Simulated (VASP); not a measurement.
Write the native input for VASP 6.6.1 that does the following.

| Item | Value |
| --- | --- |
| Task | single point |
| Functional | PBE |
| Potentials or basis | VASP PAW PBE potentials, release 64 (Be, S) |
| Cutoff | 600 eV |
| k mesh | 5 × 5 × 3 |
| Occupations | gaussian, width 0.2 eV |
| Spin | no spin polarisation |
| Dipole correction | no |
| Further INCAR settings | ALGO = Normal; EDIFF = 1e-06; NBANDS = 19 |

The structure of Be2S lies in POSCAR:

```
Be2S
1.0
    4.5347699246      0.0000000000      0.0000000000
    0.0000000000      4.5347699246      0.0000000000
    0.0000000000      0.0000000000      5.3958086280
Be S
4 2
Direct
    0.6897802074      0.1897721244      0.7143502510
    0.3102197926      0.8102278756      0.7143502510
    0.8102278756      0.6897802074      0.7143502510
    0.1897721244      0.3102197926      0.7143502510
    0.0000000000      0.0000000000     -0.0554953766
    0.5000000000      0.5000000000     -0.0555578073
```

The cell was generated, and may not be a known phase.

One way to write it, as run:

INCAR

```
SYSTEM = Be2S
PREC = Accurate
ENCUT = 600
EDIFF = 1E-6
ISMEAR = 0
SIGMA = 0.2
LREAL = .False.
LASPH = .True.
NELM = 120
ALGO = Normal
ISIF = 2
LWAVE = .False.
LCHARG = .False.
GGA = PE
NBANDS = 19
GGA_COMPAT = .False.
```

KPOINTS

```
Automatic mesh
0
Gamma
  5 5 3
  0 0 0
```

Potentials or basis: VASP PAW PBE potentials, release 64 (Be, S).

The run is started by

```sh
$ cat potpaw_PBE.64/Be/POTCAR potpaw_PBE.64/S/POTCAR > POTCAR
$ mpirun -np 1 vasp_std > vasp.out
```

Results of the run:

- Pressure: 0.3 GPa
- Largest force: 0.004 eV/Å
- Band gap on the k mesh: 1.70 eV (least direct gap 2.01 eV)

Wall time 36 s on 1 thread of Intel Xeon 8481C, on a shared host, peak memory 0.24 GiB.
